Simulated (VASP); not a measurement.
# GeN: relaxation of cell and atoms with PBE

The system is GeN.

```
Ge N
1.0
     0.00000    2.60599    2.60599
     2.60599    0.00000    2.60599
     2.60599    2.60599    0.00000
Ge N
1 1
Direct
  0.00000 0.00000 0.00000
  0.75000 0.75000 0.75000
```

The cell was generated, and may not be a known phase.

| Item | Value |
| --- | --- |
| Program | VASP 6.6.1 |
| Task | relaxation of cell and atoms |
| Functional | PBE |
| Potentials or basis | VASP PAW PBE potentials, release 64 (Ge_d, N_h) |
| Cutoff | 1330 eV |
| k mesh | 6 × 6 × 6 |
| Occupations | gaussian, width 0.2 eV |
| Spin | no spin polarisation |
| Dipole correction | no |
| Further INCAR settings | ALGO = Normal; EDIFF = 1e-07; IBRION = 2; EDIFFG = -0.08; NSW = 36; ISIF = 3 |

```yaml
Relaxed_volume: 13.83 Å³/atom
Relaxed_cell: a = 3.395 Å, b = 3.395 Å, c = 3.395 Å, α = 60.00°, β = 60.00°, γ = 60.00°
Space_group_after_relaxing_to_0.1_Å: F-43m (No. 216)
Energy_gained_by_relaxing: 197.8 meV/atom
Ionic_steps: 2
Pressure_after_relaxing: 0.7 GPa
Band_gap_on_the_k_mesh: zero (an odd number of electrons rules out a gap without spin polarisation)
```

Step by step:
```
step  energy change (eV)  largest force (eV/Å)  pressure (GPa)  volume (Å³)
   1              0.0000                0.0000          -14.80        35.40
   2             -0.3955                0.0000            0.66        27.66
```

Final structure:
```
Ge N
1.0
     0.00000    2.40046    2.40046
     2.40046    0.00000    2.40046
     2.40046    2.40046    0.00000
Ge N
1 1
Direct
  0.00000 0.00000 0.00000
  0.75000 0.75000 0.75000
```

Levels at points of the mesh, in eV from the Fermi level:
```csv
k point,band 7,band 8,band 9,band 10,band 11,band 12,band 13
"(0.00, 0.00, 0.00)",-3.98,-3.52,-3.52,-3.52,4.00,4.00,4.00
"(0.50, 0.00, 0.00)",-10.27,-4.36,-4.36,-1.45,4.20,4.60,4.60
"(0.50, 0.50, 0.00)",-10.18,-5.77,-5.77,-0.85,0.64,7.18,7.54
```

Wall time 84 s on 1 thread of Intel(R) Xeon(R) Platinum 8375C CPU @ 2.90GHz (Ice Lake), on a shared host, peak memory 0.35 GiB.

Caveat: the volume moved by over 15 % at a fixed basis, so the end points are rough; an odd number of electrons without spin polarisation forces a metal; a magnetic or distorted state may lie lower.
